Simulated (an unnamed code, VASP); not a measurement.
## Two plane-wave programs on Zr4Si3

```
CELL_PARAMETERS angstrom
-3.23370 3.23370 3.23370
3.23370 -3.23370 3.23370
3.23370 3.23370 -3.23370
ATOMIC_POSITIONS crystal
Zr 0.60389 0.60389 0.60389
Zr 0.00000 0.00000 0.39611
Zr 0.00000 0.39611 0.00000
Zr 0.39611 0.00000 0.00000
Si 0.00000 0.50000 0.50000
Si 0.50000 0.00000 0.50000
Si 0.50000 0.50000 0.00000
```

Alike in both runs: functional PBE; k mesh 4 × 4 × 4; occupations gaussian, width 0.2 eV; no spin polarisation.

The unnamed code relaxed the structure, and its values are those at the end. VASP's run is a single point on that final structure, the one shown.

|  | VASP | unnamed code |
| --- | --- | --- |
| version | VASP 6.6.1 | unnamed code |
| potentials or method | VASP PAW PBE potentials, release 64 (Zr_sv, Si) | scalar-relativistic, plane waves, PAW |
| plane-wave cutoff (eV) | 520 | 420 |
| valence electrons in the cell | 60 | 60 |

The unnamed code gave:

| Property | Result |
| --- | --- |
| gap on the k mesh at the Fermi level (eV) | none |
| pressure (GPa) | -0.5 |
| rms of the force components (eV/Å) | 0.016 |

Question: What did VASP give for the same quantities?

Answer: gap on the k mesh at the Fermi level (eV): none; pressure (GPa): -0.4; rms of the force components (eV/Å): 0.015.

A gap of «none» marks a metal or a gap that the smearing closes.

Run times:

- unnamed code: 14 s of wall time on 1 thread of an Intel Xeon Platinum 8488C (Sapphire Rapids), started by `dft run input.yaml --threads 1 --pin off --max-ram 2560MiB --backend cpu --events-out ev --progress --plain --runs-dir out`.

Each time is that of a single run on a shared host, so it is rough. The unnamed code's time covers its whole relaxation, of 5 steps. The unnamed code was a development build.
